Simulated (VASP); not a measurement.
**W: single point with PBE**

The system is W.

```
W
1.0
    -1.55928    1.55928    1.55928
     1.55928   -1.55928    1.55928
     1.55928    1.55928   -1.55928
W
1
Direct
  0.00000 0.00000 0.00000
```

```
Program             : VASP 6.6.1
Task                : single point
Functional          : PBE
Potentials or basis : VASP PAW PBE potentials, release 64 (W_sv)
Cutoff              : 500 eV
k mesh              : 18 × 18 × 18
Occupations         : methfessel-paxton, width 0.2 eV
Spin                : no spin polarisation
```

| Property | Result |
| --- | --- |
| Pressure | 22.3 GPa |
| Band gap on the k mesh | zero (bands 7 and 8 overlap by 6.80 eV) |

Levels at points of the mesh, in eV from the Fermi level:
```csv
k point,band 5,band 6,band 7,band 8,band 9,band 10
"(0.00, 0.00, 0.00)",-9.87,-1.30,-1.30,-1.30,2.38,2.38
"(0.50, 0.00, 0.00)",-6.56,-3.78,0.85,2.30,3.34,6.57
"(0.50, 0.50, 0.50)",-6.19,-6.19,5.51,5.51,5.51,8.63
```

It took 28 s on 1 thread of Intel(R) Xeon(R) Processor (Emerald Rapids), with other jobs on the host, peak memory 0.15 GiB.

Caveat: the cell stands under pressure; spin-orbit coupling is left out, which moves the levels of the heavy elements.
